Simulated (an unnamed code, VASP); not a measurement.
## La2O3 in VASP and in the unnamed code

```
La O
1.0
     3.97406    0.00000    0.00000
    -1.98703    3.44163    0.00000
     0.00000    0.00000    6.18689
La O
2 3
Cartesian
  0.0000 2.2944 1.5230
  1.9870 1.1472 4.6639
  0.0000 0.0000 0.0000
  0.0000 2.2944 3.9974
  1.9870 1.1472 2.1895
```

Alike in both runs: task single point; functional r2SCAN; k mesh 6 × 6 × 4; no spin polarisation.

```csv
,VASP,unnamed code
version,VASP 6.6.1,unnamed code
potentials or method,"VASP PAW PBE potentials, release 64 (La, O)","plane waves, PAW"
plane-wave cutoff (eV),520,500
occupations,"gaussian, width 0.01 eV",fixed
valence electrons in the cell,40,40
```

|  | VASP | unnamed code | unnamed code less VASP |
| --- | --- | --- | --- |
| gap on the k mesh at the Fermi level (eV) | 4.22 | 4.21 | -0.015 |
| pressure (GPa) | -4.2 | -3.8 | +0.40 |
| traceless stress, the component that is largest in VASP (GPa) | 0.70 | 0.63 | -0.070 |
| rms of the force components (eV/Å) | 0.089 | 0.080 | -0.0090 |

VASP's potentials were made for PBE, not for r2SCAN. Atom by atom the forces differ by 0.009 eV/Å (rms over components).

Spin-orbit coupling is off throughout.

How long it took:

|  | VASP | unnamed code |
| --- | --- | --- |
| wall time | not given | 4.8 s |
| run on | 1 core | 2 threads |
| processor | Intel Xeon Platinum 8488C (Sapphire Rapids) | Arm Neoverse V2 |
| launch command | `mpirun -np 1 vasp_std > vasp.out` | `dft run input.yaml --threads 2 --pin off --max-ram 3686MiB --backend cpu --events-out ev --progress --plain --runs-dir out` |

Each run was timed once on a host shared with other jobs, which can slow it. A time includes anything else that the run computed. The unnamed code was a development build. These times show the scale of the cost.
